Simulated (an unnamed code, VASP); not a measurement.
One calculation of RuICl, two programs

Contents of POSCAR:

```
RuICl
1.0
    3.6962513057      0.0000000000      0.0000000000
   -1.8481256529      3.2010475295      0.0000000000
    0.0000000000      0.0000000000     30.7022789632
Ru Cl I
1 1 1
Direct
    0.3333333333      0.6666666667      0.2886886229
    0.6666666667      0.3333333333      0.3460196954
    0.6666666667      0.3333333333      0.2447052273
```

Contents of INCAR.step1:

```
SYSTEM = RuICl
ALGO = Normal
DIPOL = 0.5 0.5 0.293
EDIFF = 1E-4
ENCUT = 520
GGA = PE
IDIPOL = 3
ISMEAR = 0
LASPH = .True.
LCHARG = .False.
LDIPOL = .True.
LREAL = .False.
LWAVE = .True.
NBANDS = 21
NELM = 60
PREC = Accurate
SIGMA = 0.01
```

File INCAR.step2:

```
SYSTEM = RuICl
ALGO = Normal
DIPOL = 0.5 0.5 0.293
EDIFF = 1E-7
ENCUT = 520
IDIPOL = 3
ISIF = 2
ISMEAR = 0
ISTART = 1
LASPH = .True.
LCHARG = .False.
LDIPOL = .True.
LMIXTAU = .True.
LREAL = .False.
LWAVE = .False.
METAGGA = R2SCAN
NBANDS = 21
NELM = 60
PREC = Accurate
SIGMA = 0.01
```

The input KPOINTS:

```
k-points
0
Gamma
  12 12 1
  0 0 0
```

Input for the unnamed code:

```yaml
crystal:
  lattice:
    - [3.6962513057, 0.0, 0.0]
    - [-1.8481256529, 3.2010475295, 0.0]
    - [0.0, 0.0, 30.7022789632]
  atoms:
    - { symbol: Ru, position: [0.3333333333, 0.6666666667, 0.2886886229] }
    - { symbol: Cl, position: [0.6666666667, 0.3333333333, 0.3460196954] }
    - { symbol: I, position: [0.6666666667, 0.3333333333, 0.2447052273] }
  periodic: [true, true, false]
kpoints:
  mp_grid: { grid: [12, 12, 1] }
  band_path:
    path:
      - [0.0, 0.0, 0.0]
      - [0.5, 0.0, 0.0]
      - [0.3333333333, 0.3333333333, 0.0]
      - [0.166667, 0.171875, 0.0]
    npoints: 1
hamiltonian:
  xc: r2scan
scf:
  occupations: { method: fixed }
  n_extra_bands: 4
output:
  forces: true
  stress: true
  eigenvalues: true
```

Alike in both runs: task single point; functional r2SCAN; k mesh 12 × 12 × 1; no spin polarisation.

|  | VASP | unnamed code |
| --- | --- | --- |
| version | VASP 6.6.1 | unnamed code |
| potentials or method | VASP PAW PBE potentials, release 64 (Ru_pv, Cl, I) | plane waves, PAW |
| plane-wave cutoff (eV) | 520 | 500 |
| occupations | gaussian, width 0.01 eV | fixed |
| valence electrons in the cell | 28 | 40 |

|  | VASP | unnamed code | unnamed code less VASP |
| --- | --- | --- | --- |
| gap on the k mesh at the Fermi level (eV) | 0.86 | 0.86 | +0.002 |
| rms of the force components (eV/Å) | 0.016 | 0.000 | -0.0158 |

VASP's potentials were made for PBE, not for r2SCAN. Atom by atom the forces differ by 0.016 eV/Å (rms over components). VASP's potentials hold 28 valence electrons a cell and the unnamed code's 40, so a difference there can come from the potentials and not from the codes.

Spin-orbit coupling is off throughout.

Cost of the runs:

- unnamed code: 23 s of wall time on 2 threads of an Arm Neoverse V2, started by `dft run input.yaml --threads 2 --pin off --max-ram 2764MiB --backend cpu --events-out ev --progress --plain --runs-dir out`.

Each time is that of a single run on a shared host, so it is rough. A time includes anything else that the run computed. The unnamed code was a development build. These times show the scale of the cost.
